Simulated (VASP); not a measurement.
A run of VASP 6.6.1:

The input INCAR:

```
SYSTEM = Co
ALGO     = Normal         ! electronic algorithm
EDIFF    = 1E-7           ! SCF threshold, eV
ENCUT    = 520            ! plane-wave cutoff, eV
GGA      = CA             ! functional
ISIF     = 2              ! what is computed and relaxed
ISMEAR   = -1             ! smearing method
ISPIN    = 2              ! spin polarisation
LASPH    = .True.         ! aspherical terms in the spheres
LCHARG   = .False.        ! write CHGCAR
LMAXMIX  = 4              ! l up to which the mixer works
LORBIT   = 11             ! projections on sites
LREAL    = .False.        ! projectors in reciprocal space
LWAVE    = .False.        ! write WAVECAR
MAGMOM   = 1.7 1.7 1.7    ! initial moments
NBANDS   = 24             ! bands
NELM     = 150            ! most SCF steps
PREC     = Accurate       ! precision mode
SIGMA    = 0.1            ! smearing width, eV
```

KPOINTS

```
k-points
0
Gamma
  10 10 14
  0 0 0
```

POSCAR

```
Co
1.0
    3.5815496549      0.0000000000      0.0000000000
   -1.7907748275      3.1017129860      0.0000000000
    0.0000000000      0.0000000000      2.1811353630
Co
3
Direct
    0.0000000000      0.0000000000      0.0000000000
    0.3333333333      0.6666666667      0.5000000000
    0.6666666667      0.3333333333      0.5000000000
```

Potentials or basis: VASP PAW LDA potentials, release 64 (Co).

Run with:

```console
$ cat potpaw_LDA.64/Co/POTCAR > POTCAR
$ mpirun -np 1 vasp_std > vasp.out
```

Hardware: 1 thread of AMD EPYC 7R43 64-Core Processor (Zen 3), on a shared host.

Problem. Estimate the wall time of this run.

Solution. It took 3.5 min on 1 thread of AMD EPYC 7R43 64-Core Processor (Zen 3), with other jobs on the host, peak memory 0.16 GiB. Counts: scf iterations 19, k points 112.
